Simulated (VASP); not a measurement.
ZnS:

```
CELL_PARAMETERS angstrom
3.81100 0.00000 0.00000
-1.90550 3.30042 0.00000
0.00000 0.00000 6.23400
ATOMIC_POSITIONS crystal
Zn 0.33333 0.66667 0.00000
Zn 0.66667 0.33333 0.50000
S 0.33333 0.66667 0.38500
S 0.66667 0.33333 0.88500
```

* Program: VASP 6.6.1
* Task: relaxation of cell and atoms
* Functional: PBE
* Potentials or basis: VASP PAW PBE potentials, release 64 (Zn, S)
* Cutoff: 500 eV
* k mesh: 6 × 6 × 4
* Occupations: gaussian, width 0.01 eV
* Spin: no spin polarisation

At the start: pressure 2.5 GPa; volume 19.60 Å³/atom.

**Question.** How do energy, volume and symmetry change on relaxing?

**Answer.** Over 10 steps the energy falls by 9.8 meV/atom and the volume is 20.23 Å³/atom (+3.2 %); space group P6_3mc (No. 186, to 0.1 Å) before and after.

The path:
```tsv
step	energy change (eV)	largest force (eV/Å)	pressure (GPa)	volume (Å³)
1	0.0000	0.3239	2.50	78.41
2	-0.0317	0.0913	-0.82	81.93
3	-0.0332	0.1295	-0.26	81.30
4	-0.0331	0.1258	-0.34	81.36
5	-0.0364	0.0669	-0.14	81.10
6	-0.0378	0.0015	0.08	80.84
7	-0.0392	0.0126	0.02	80.88
8	-0.0393	0.0169	0.01	80.89
9	-0.0393	0.0166	0.01	80.89
10	-0.0394	0.0044	-0.01	80.92
```

Final structure:
```yaml
crystal:
  lattice:
    - [3.84886, 0.00000, 0.00000]
    - [-1.92443, 3.33321, 0.00000]
    - [0.00000, 0.00000, 6.30790]
  atoms:
    - { symbol: Zn, position: [0.33333, 0.66667, 0.00514] }
    - { symbol: Zn, position: [0.66667, 0.33333, 0.50514] }
    - { symbol: S, position: [0.33333, 0.66667, 0.37986] }
    - { symbol: S, position: [0.66667, 0.33333, 0.87986] }
```

Cost: the PBE cell relaxation behind this (4 atoms in its input) took 3.5 min of wall time on one MPI rank of Intel Xeon (Emerald Rapids). The command was `mpirun -np 1 vasp_std > vasp.out`. The host was shared with other jobs, which can slow a run.
